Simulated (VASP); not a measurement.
# V2Br (P6/mmm) in VASP: further runs, part 2 of 2

VASP 6.6.1. The steps go on from the part before.

### Step 4. Relaxation of cell and atoms, PBE

This run uses another cell than the first one, of 16.15 Å³/atom.

File INCAR:

```
SYSTEM = V2Br
  ALGO = Normal
  EDIFF = 1E-6
  EDIFFG = -0.01
  ENCUT = 600
  GGA = PE
  IBRION = 2
  ISIF = 3
  ISMEAR = 0
  LASPH = .TRUE.
  LCHARG = .FALSE.
  LREAL = .FALSE.
  LWAVE = .FALSE.
  NELM = 100
  NSW = 100
  PREC = Accurate
  SIGMA = 0.1
```

File KPOINTS:

```
k-points
0
G
  12 12 16
  0 0 0
```

File POSCAR:

```
V2Br
1.0
    4.3742101924      0.0000000000      0.0000000000
   -2.1871050962      3.7881771481      0.0000000000
    0.0000000000      0.0000000000      2.9246894273
V Br
2 1
Direct
    0.3333333333      0.6666666667      0.5000000000
    0.6666666667      0.3333333333      0.5000000000
    0.0000000000      0.0000000000      0.0000000000
```

Potentials or basis: VASP PAW PBE potentials, release 64 (V_sv, Br).

Run with:

```console
> cat potpaw_PBE.64/V_sv/POTCAR potpaw_PBE.64/Br/POTCAR > POTCAR
> mpirun -np 1 vasp_std > vasp.out
```

OUTCAR:

```text
SYSTEM = V2Br
   EDIFF = 1E-6
   EDIFFG = -0.01
   ENCUT = 600
   GGA = PE
   IBRION = 2
   ISIF = 3
   ISMEAR = 0
   LASPH = .TRUE.
   LREAL = .FALSE.
   NELM = 100
   NSW = 100
   PREC = Accurate

 ion  position               nearest neighbor table
   1  0.333  0.667  0.500-   2 2.53   2 2.53   2 2.53
   2  0.667  0.333  0.500-   1 2.53   1 2.53   1 2.53
   3  0.000  0.000  0.000-

  LATTYP: Found a hexagonal cell.
 ALAT       =     4.3742101924
 C/A-ratio  =     0.6686211450

  Lattice vectors:

 A1 = (   4.3742101924,   0.0000000000,   0.0000000000)
 A2 = (  -2.1871050962,   3.7881771481,   0.0000000000)
 A3 = (   0.0000000000,   0.0000000000,   2.9246894273)

Analysis of symmetry for initial positions (statically):
=====================================================================
 Subroutine PRICEL returns:
 Original cell was already a primitive cell.

 Routine SETGRP: Setting up the symmetry group for a
 hexagonal supercell.

 Subroutine GETGRP returns: Found 24 space group operations
 (whereof 24 operations were pure point group operations)
 out of a pool of 24 trial point group operations.

The static configuration has the point symmetry D_6h.

Analysis of symmetry for dynamics (positions and initial velocities):
=====================================================================
 Subroutine PRICEL returns:
 Original cell was already a primitive cell.

 Routine SETGRP: Setting up the symmetry group for a
 hexagonal supercell.

 Subroutine GETGRP returns: Found 24 space group operations
 (whereof 24 operations were pure point group operations)
 out of a pool of 24 trial point group operations.

The dynamic configuration has the point symmetry D_6h.

[... 172 lines left out ...]
 -----------------------------------------------------------------------------------
     -0.00000      2.52545      1.46234         0.000000     -0.000000     -0.000000
      2.18711      1.26273      1.46234        -0.000000      0.000000      0.000000
      0.00000      0.00000      0.00000        -0.000000      0.000000      0.000000
 -----------------------------------------------------------------------------------
    total drift:                                0.000000      0.000000     -0.000000

  FREE ENERGIE OF THE ION-ELECTRON SYSTEM (eV)
  ---------------------------------------------------
  free  energy   TOTEN  =       -16.7000973166 eV

  energy  without entropy=      -16.6818788803  energy(sigma->0) =      -16.69098810

--------------------------------------- Ionic step        2  -------------------------------------------

 number of electron      32.9999999 magnetization

 Free energy of the ion-electron system (eV)
  ---------------------------------------------------
  ext. energy  EPLUGINS =         0.00000000
  ---------------------------------------------------
  free energy    TOTEN  =       -16.70033829 eV

  energy without entropy =      -16.68218497  energy(sigma->0) =      -16.69126163

 E-fermi :   8.9850     XC(G=0): -11.7859

 val. band max:        8.9849809845   @ k =   0.4167   0.1667   0.1250
 cond. band min:       8.9889337123   @ k =   0.3333   0.0833   0.1875
 fundamental gap:      0.0039527278
 Fermi energy:         8.9850426822

 k-point     1 :       0.0000    0.0000    0.0000
  band No.  band energies     occupation
      1     -55.1725      2.00000
      2     -55.0027      2.00000
      3     -29.1874      2.00000
      4     -29.1874      2.00000
      5     -29.0246      2.00000
      6     -28.9042      2.00000
[... 541 lines left out ...]
     19       9.9435      0.00000
     20      10.5538      0.00000

 [... further k-points ...]

------------------------ aborting loop because EDIFF is reached ----------------------------------------

  FORCE on cell =-STRESS in cart. coord.  units (eV):
  Direction    XX          YY          ZZ          XY          YZ          ZX
  --------------------------------------------------------------------------------------
  -------------------------------------------------------------------------------------
  Total        0.0256240      0.0256240     -0.0007323      0.0000000      0.0000000      0.0000000
  in kB        0.8449394      0.8449394     -0.0241473      0.0000000      0.0000000      0.0000000
  external PRESSURE =       0.5552439 kB  Pullay stress =       0.0000000 kB

 VOLUME and BASIS-vectors are now :
 -----------------------------------------------------------------------------
  energy-cutoff  :      600.00
  volume of cell :       48.59
      direct lattice vectors                 reciprocal lattice vectors
     4.380983472  0.000000000  0.000000000     0.228259250  0.131785539  0.000000000
    -2.190491736  3.794042980  0.000000000    -0.000000000  0.263571078 -0.000000000
    -0.000000000  0.000000000  2.923199584     0.000000000 -0.000000000  0.342090908

 POSITION                                       TOTAL-FORCE (eV/Angst)
 -----------------------------------------------------------------------------------
     -0.00000      2.52936      1.46160        -0.000000      0.000000      0.000000
      2.19049      1.26468      1.46160         0.000000      0.000000     -0.000000
      4.38098      0.00000      0.00000         0.000000      0.000000     -0.000000
 -----------------------------------------------------------------------------------
    total drift:                                0.000000      0.000000     -0.000000

  FREE ENERGIE OF THE ION-ELECTRON SYSTEM (eV)
  ---------------------------------------------------
  free  energy   TOTEN  =       -16.7003382862 eV

  energy  without entropy=      -16.6821849710  energy(sigma->0) =      -16.69126163

 reached required accuracy - stopping structural energy minimisation
```

CONTCAR:

```text
V2Br
   1.00000000000000
     4.3809834721647007    0.0000000000000000    0.0000000000000000
    -2.1904917360823504    3.7940429804431184    0.0000000000000000
    -0.0000000000000000    0.0000000000000000    2.9231995836779059
  V               Br
     2     1
Direct
     0.3333333332999970    0.6666666667000030    0.5000000000000000
     0.6666666667000030    0.3333333332999970    0.5000000000000000
     1.0000000000000000    0.0000000000000000    0.0000000000000000

  0.00000000E+00  0.00000000E+00  0.00000000E+00
  0.00000000E+00  0.00000000E+00  0.00000000E+00
  0.00000000E+00  0.00000000E+00  0.00000000E+00
```

Run time: 3.2 min. Hardware: 1 thread of Intel Xeon 8259CL, shared host; peak memory 0.33 GiB.

What came out:

```
Free energy                           : -16.7003 eV
Relaxed volume                        : 16.20 Å³/atom
Relaxed cell                          : a = 4.381 Å, b = 4.381 Å, c = 2.923 Å, α = 90.00°, β = 90.00°, γ = 120.00°
Space group after relaxing (to 0.1 Å) : P6/mmm (No. 191)
Energy gained by relaxing             : 0.1 meV/atom
Ionic steps                           : 2
Pressure after relaxing               : 0.1 GPa
Band gap on the k mesh                : zero (an odd number of electrons rules out a gap without spin polarisation)
```

Stress tensor (GPa, compression positive):
```
0.08 0.00 0.00
0.00 0.08 0.00
0.00 0.00 0.00
```

Step by step:
| step | energy change (eV) | largest force (eV/Å) | pressure (GPa) | volume (Å³) |
| --- | --- | --- | --- | --- |
| 1 | 0.0000 | 0.0000 | 0.18 | 48.46 |
| 2 | -0.0002 | 0.0000 | 0.06 | 48.59 |

Final structure:
```
CELL_PARAMETERS angstrom
4.38098 0.00000 0.00000
-2.19049 3.79404 0.00000
0.00000 0.00000 2.92320
ATOMIC_POSITIONS crystal
V 0.33333 0.66667 0.50000
V 0.66667 0.33333 0.50000
Br 0.00000 0.00000 0.00000
```

Caveat: the highest band is partly filled, so the run has too few bands; the run has no spin polarisation.

### Step 5. Summary

```tsv
task	spin	cell	k mesh	cutoff (eV)	gap on the mesh (eV)	pressure (GPa)
single point	collinear, ferromagnetic start	a = 3.817, b = 3.817, c = 4.121 Å, angles 90.0, 90.0, 120.0°, 3 atoms	6 × 6 × 4	520	none	5.2
single point	off	a = 4.381, b = 4.381, c = 2.922 Å, angles 90.0, 90.0, 120.0°, 3 atoms	12 × 12 × 16	520	none	0.0
relaxation of cell and atoms	off	relaxed from a = 4.374, b = 4.374, c = 2.925 Å, angles 90.0, 90.0, 120.0°, 3 atoms	12 × 12 × 16	600	none	0.1
```

Alike in all rows: level PBE; potentials or basis VASP PAW PBE potentials, release 64 (V_sv, Br); smearing gaussian 0.1 eV.

Caveats: some runs use coarse meshes; the moments typed at the start vanished in this run (at least some runs); the highest band is partly filled, so the run has too few bands (at least some runs).

Total energies depend on the potentials used, so only differences within one code and one set of settings carry meaning.

The gap in the log of VASP goes by the Fermi energy; the results here count the filled bands.